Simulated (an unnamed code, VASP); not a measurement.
**One calculation of Cu5SnO2, two programs**

```
Cu Sn O
1.0
     3.11876    0.00000    0.00000
    -1.55938    2.70092    0.00000
     0.00000    0.00000   13.38719
Cu Sn O
5 1 2
Direct
  0.66667 0.33333 0.75292
  0.33333 0.66667 0.24708
  0.66667 0.33333 0.37271
  0.00000 0.00000 0.50000
  0.33333 0.66667 0.62729
  0.00000 0.00000 0.00000
  0.66667 0.33333 0.91395
  0.33333 0.66667 0.08605
```

Alike in both runs: functional PBE; k mesh 12 × 12 × 4; occupations gaussian, width 0.1 eV; no spin polarisation.

The unnamed code relaxed the structure, and its values are those at the end. VASP's run is a single point on that final structure, the one shown.

|  | VASP | unnamed code |
| --- | --- | --- |
| version | VASP 6.6.1 | unnamed code |
| potentials or method | VASP PAW PBE potentials, release 64 (Cu, Sn_d, O) | scalar-relativistic, plane waves, PAW |
| plane-wave cutoff (eV) | 520 | 420 |
| valence electrons in the cell | 81 | 121 |

|  | VASP | unnamed code | unnamed code less VASP |
| --- | --- | --- | --- |
| gap on the k mesh at the Fermi level (eV) | none | none | - |
| pressure (GPa) | 0.4 | 0.0 | -0.35 |
| rms of the force components (eV/Å) | 0.017 | 0.001 | -0.0168 |

A gap of «none» marks a metal or a gap that the smearing closes. With one functional, cell and mesh, what is left measures potentials, basis and numerics. VASP's potentials hold 81 valence electrons a cell and the unnamed code's 121, so a difference there can come from the potentials and not from the codes.

How long it took:

- unnamed code: 192 s of wall time on 1 thread of an Intel Xeon Platinum 8488C (Sapphire Rapids), started by `dft run input.yaml --threads 1 --pin off --max-ram 2560MiB --backend cpu --events-out ev --progress --plain --runs-dir out`.

Each run was timed once on a shared host, so it is rough. The unnamed code's time covers its whole relaxation, of 7 steps. The unnamed code was a development build. These times show the scale of the cost.
